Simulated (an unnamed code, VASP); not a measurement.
**One calculation of YbRe, two programs**

```
Yb Re
1.0
     3.34987    0.00000    0.00000
     0.00000    3.34987    0.00000
     0.00000    0.00000    3.34987
Yb Re
1 1
Direct
  0.00000 0.00000 0.00000
  0.50000 0.50000 0.50000
```

Alike in both runs: task single point; functional PBE; k mesh 15 × 15 × 15; occupations gaussian, width 0.05 eV; no spin polarisation.

|  | VASP | unnamed code |
| --- | --- | --- |
| version | VASP 6.6.1 | unnamed code |
| potentials or method | VASP PAW PBE potentials, release 64 (Yb, Re) | scalar-relativistic, plane waves, PAW |
| plane-wave cutoff (eV) | 520 | 500 |
| valence electrons in the cell | 31 | 39 |

|  | VASP | unnamed code | unnamed code less VASP |
| --- | --- | --- | --- |
| pressure (GPa) | 2.9 | 2.7 | -0.21 |

VASP's potentials hold 31 valence electrons a cell and the unnamed code's 39, so a difference there can come from the potentials and not from the codes.

Spin-orbit coupling is off throughout.

Run times:

- unnamed code: 4.1 s of wall time on 2 threads of an Arm Neoverse V2, started by `dft run input.yaml --threads 2 --pin off --max-ram 2662MiB --backend cpu --events-out ev --progress --plain --runs-dir out`.

Each run was timed once on a shared host, so it is rough. A run may also have computed things that aren't shown. The unnamed code was a development build. These times show the scale of the cost.
